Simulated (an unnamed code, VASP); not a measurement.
# Two plane-wave programs on TeO4

```xyz
5
Lattice="3.8735 0.0000 0.0000 0.0000 3.8735 0.0000 0.0000 0.0000 3.8647" Properties=species:S:1:pos:R:3 pbc="T T T"
Te    1.9367    1.9367    3.2304
O     1.9367    1.9367    1.3003
O     0.0000    1.9367    3.2432
O     1.9367    0.0000    3.2432
O     0.0000    0.0000    1.3178
```

Alike in both runs: functional PBE; k mesh 4 × 4 × 3; occupations gaussian, width 0.2 eV; no spin polarisation.

The unnamed code relaxed the structure, and its values are those at the end. VASP's run is a single point on that final structure, the one shown.

```csv
,VASP,unnamed code
version,VASP 6.6.1,unnamed code
potentials or method,"VASP PAW PBE potentials, release 64 (Te, O)","scalar-relativistic, plane waves, PAW"
plane-wave cutoff (eV),600,420
valence electrons in the cell,30,40
```

```csv
,VASP,unnamed code,unnamed code less VASP
gap on the k mesh at the Fermi level (eV),none,none,-
pressure (GPa),-0.6,0.1,+0.70
```

A gap of «none» marks a metal or a gap that the smearing closes. VASP's potentials hold 30 valence electrons a cell and the unnamed code's 40, so a difference there can come from the potentials and not from the codes.

The k mesh is coarse, so the values compare programs but aren't converged. Spin-orbit coupling is off throughout.

Run times:

- unnamed code: 32 s of wall time on 1 thread of an AMD EPYC 7R43 (Zen 3), started by `dft run input.yaml --threads 1 --pin off --max-ram 2560MiB --backend cpu --events-out ev --progress --plain --runs-dir out`.

Each run was timed once on a host shared with other jobs, which can slow it. The unnamed code's time covers its whole relaxation, of 12 steps. The unnamed code was a development build. These times show the scale of the cost.
